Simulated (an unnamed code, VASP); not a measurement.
**One calculation of LuSc3F, two programs**

INCAR

```
PREC     = Accurate       # precision mode
ENCUT    = 600            # plane-wave cutoff, eV
EDIFF    = 1E-6           # SCF threshold, eV
ISMEAR   = 0              # smearing method
SIGMA    = 0.1            # smearing width, eV
LREAL    = False          # projectors in reciprocal space
LASPH    = True           # aspherical terms in the spheres
NELM     = 80             # most SCF steps
ALGO     = Normal         # electronic algorithm
ISIF     = 3              # what is computed and relaxed
LWAVE    = False          # write WAVECAR
LCHARG   = False          # write CHGCAR
GGA      = PE             # functional
IBRION   = 2              # ionic algorithm
NSW      = 90             # ionic steps
EDIFFG   = -0.04          # ionic threshold
```

KPOINTS

```
regular mesh
0
Gamma
  4 4 4
```

Contents of POSCAR:

```
LuSc3F
1.0
    4.5024367600      0.0000000000      0.0000000000
    0.0000000000      4.5024367600      0.0000000000
    0.0000000000      0.0000000000      4.5024367600
Lu Sc F
1 3 1
Direct
    0.5000000000      0.5000000000      0.5000000000
    0.5000000000      0.0000000000      0.0000000000
    0.0000000000      0.5000000000      0.0000000000
    0.0000000000      0.0000000000      0.5000000000
    0.0000000000      0.0000000000      0.0000000000
```

Input for the unnamed code:

```yaml
crystal:
  lattice:
    - [4.50243676, 0.0, 0.0]
    - [0.0, 4.50243676, 0.0]
    - [0.0, 0.0, 4.50243676]
  atoms:
    - { symbol: Lu, position: [0.5, 0.5, 0.5] }
    - { symbol: Sc, position: [0.5, 0.0, 0.0] }
    - { symbol: Sc, position: [0.0, 0.5, 0.0] }
    - { symbol: Sc, position: [0.0, 0.0, 0.5] }
    - { symbol: F, position: [0.0, 0.0, 0.0] }
basis:
  ecutwfc: 420
kpoints:
  mp_grid: { grid: [4, 4, 4] }
hamiltonian:
  xc: pbe
scf:
  occupations: { method: gaussian, width: 0.1 }
  lower_state_search: "off"
output:
  forces: true
  stress: true
  eigenvalues: true
relax:
  adjacent_minimum: "off"
  f_tol: 0.04
  max_steps: 70
  cell: { stress_tol: 0.4 }
```

Change from the starting cell: species swapped into the Pr3SnN type (Pm-3m, No. 221).

Alike in both runs: task relaxation of cell and atoms; functional PBE; k mesh 4 × 4 × 4; occupations gaussian, width 0.1 eV; no spin polarisation.

|  | VASP | unnamed code |
| --- | --- | --- |
| version | VASP 6.6.1 | unnamed code |
| potentials or method | VASP PAW PBE potentials, release 64 (Lu, Sc_sv, F), cutoff 600 eV | scalar-relativistic, plane waves, PAW |
| valence electrons in the cell | 65 | 65 |

```csv
,VASP,unnamed code,unnamed code less VASP
"gap on the k mesh at the Fermi level, each at its own relaxed structure (eV)",none,none,-
relaxed volume (Å³/atom),21.01,20.95,-0.057
relaxed length of the cell vector where the two differ most in proportion (Å),4.719,4.714,-0.0043
```

A gap of «none» marks a metal or a gap that the smearing closes.

Spin-orbit coupling is off throughout. Noted on VASP's run: the volume moved by over 15 %.

Run times:

- unnamed code: 21 s of wall time on 1 thread of an Intel Xeon at 2.5 GHz (Skylake/Cascade Lake), started by `dft run input.yaml --threads 1 --pin off --max-ram 2560MiB --backend cpu --events-out ev --progress --plain --runs-dir out`.

Each time is that of a single run on a shared host, so it is rough. The unnamed code's time covers its whole relaxation, of 3 steps. The unnamed code was a development build.
